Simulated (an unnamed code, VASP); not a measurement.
## BAs: VASP beside the unnamed code

The input INCAR:

```
SYSTEM = BAs
ALGO = Normal
DIPOL = 0.5 0.5 0.646
EDIFF = 1E-6
ENCUT = 420
GGA_COMPAT = .FALSE.
IDIPOL = 3
ISIF = 2
ISMEAR = 0
LASPH = .TRUE.
LCHARG = .TRUE.
LDIPOL = .TRUE.
LELF = .TRUE.
LREAL = .FALSE.
LVACPOTAV = .TRUE.
LVHAR = .TRUE.
LWAVE = .FALSE.
NBANDS = 11
NELM = 120
NELMDL = -8
PREC = Accurate
SIGMA = 0.04
```

Contents of KPOINTS:

```
k-points
0
G
  12 12 1
  0 0 0
```

File POSCAR:

```
BAs
1.0
    3.3278700187      0.0000000000      0.0000000000
   -1.6639350094      2.8820199767      0.0000000000
    0.0000000000      0.0000000000     20.8600000000
B As
1 1
Direct
    0.3333333333      0.6666666667      0.6462821111
    0.0000000000      0.0000000000      0.6450680458
```

Input for the unnamed code:

```yaml
crystal:
  lattice:
    - [3.3278700187, 0.0, 0.0]
    - [-1.6639350094, 2.8820199767, 0.0]
    - [0.0, 0.0, 20.86]
  atoms:
    - { symbol: B, position: [0.3333333333, 0.6666666667, 0.6462821111] }
    - { symbol: As, position: [0.0, 0.0, 0.6450680458] }
basis:
  ecutwfc: 420
kpoints:
  mp_grid: { grid: [12, 12, 1] }
hamiltonian:
  xc: lda
  pseudopotentials: { kind: paw, paw: { folder: soft_1 } }
scf:
  occupations: { method: gaussian, width: 0.04 }
  n_extra_bands: 6
  max_iter: 160
output:
  forces: true
  eigenvalues: true
  write_density: true
  write_potential: true
  elf: true
  volumetric_format: npy
efield:
  axis: 3
  dipole_correction: true
```

Alike in both runs: task single point; functional LDA; k mesh 12 × 12 × 1; occupations gaussian, width 0.04 eV; no spin polarisation.

|  | VASP | unnamed code |
| --- | --- | --- |
| version | VASP 6.6.1 | unnamed code |
| potentials or method | VASP PAW LDA potentials, release 64 (B, As), cutoff 420 eV | scalar-relativistic, plane waves, PAW |
| valence electrons in the cell | 8 | 18 |

|  | VASP | unnamed code | unnamed code less VASP |
| --- | --- | --- | --- |
| gap on the k mesh at the Fermi level (eV) | 0.70 | 0.72 | +0.013 |
| least direct gap on the mesh (eV) | 0.70 | 0.72 | +0.013 |
| rms of the force components (eV/Å) | 0.023 | 0.024 | +0.0010 |

The unnamed code warns that its potentials were made for another functional, while VASP's fit it. LDA's correlation is that of Perdew and Zunger in VASP and of Perdew and Wang (1992) in the unnamed code. Atom by atom the forces differ by 0.001 eV/Å (rms over components). VASP's potentials hold 8 valence electrons a cell and the unnamed code's 18, so a difference there can come from the potentials and not from the codes. The unnamed code's warnings: xc potential rough in thin density.

Cost of the runs:

|  | VASP | unnamed code |
| --- | --- | --- |
| wall time | not given | 3.7 s |
| run on | 1 core | 2 threads |
| processor | Intel Xeon Platinum 8259CL (Skylake/Cascade Lake) | Intel Xeon Platinum 8488C (Sapphire Rapids) |
| launch command | `mpirun -np 1 vasp_std > vasp.out` | `dft run input.yaml --threads 2 --pin off --max-ram 5120MiB --backend cpu --events-out ev --progress --plain --runs-dir out` |

Each time is that of a single run on a shared host, so it is rough. A run may also have computed things that aren't shown. The unnamed code was a development build.
